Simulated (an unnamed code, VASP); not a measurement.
## One calculation of WS2, two programs

```
CELL_PARAMETERS angstrom
3.11473 0.00000 0.00000
-1.55736 2.69743 0.06069
0.00000 0.26488 11.77225
ATOMIC_POSITIONS crystal
W 0.33333 0.66667 0.25000
W 0.66667 0.33333 0.75000
S 0.33333 0.66667 0.61645
S 0.66667 0.33333 0.11645
S 0.33333 0.66667 0.88355
S 0.66667 0.33333 0.38355
```

Change from the starting cell: strain +0.0450 x Voigt [0, 0, 0, 1, 0, 0], atoms carried along.

Alike in both runs: task single point; functional PBEsol; dispersion D3(BJ); k mesh 12 × 12 × 4; occupations gaussian, width 0.05 eV; no spin polarisation.

```csv
,VASP,unnamed code
version,VASP 6.6.1,unnamed code
potentials or method,"VASP PAW PBE potentials, release 64 (W_sv, S)","scalar-relativistic, plane waves, PAW"
plane-wave cutoff (eV),520,420
valence electrons in the cell,52,52
```

```tsv
	VASP	unnamed code	unnamed code less VASP
gap on the k mesh at the Fermi level (eV)	0.66	0.64	-0.021
least direct gap on the mesh (eV)	1.90	1.89	-0.004
pressure (GPa)	0.7	0.5	-0.14
traceless stress, the component that is largest in VASP (GPa)	-8.19	-8.18	+0.015
rms of the force components (eV/Å)	0.338	0.337	-0.0017
```

VASP's potentials were made for PBE, not for PBEsol. Atom by atom the forces differ by 0.009 eV/Å (rms over components).

Spin-orbit coupling is off throughout.

Time and hardware:

- unnamed code: 24 s of wall time on 1 thread of an Intel Xeon Platinum 8259CL (Skylake/Cascade Lake), started by `dft run input.yaml --threads 1 --pin off --max-ram 2560MiB --backend cpu --events-out ev --progress --plain --runs-dir out`.

Each time is that of a single run on a shared host, so it is rough. A time includes anything else that the run computed. The unnamed code was a development build. These times show the scale of the cost.
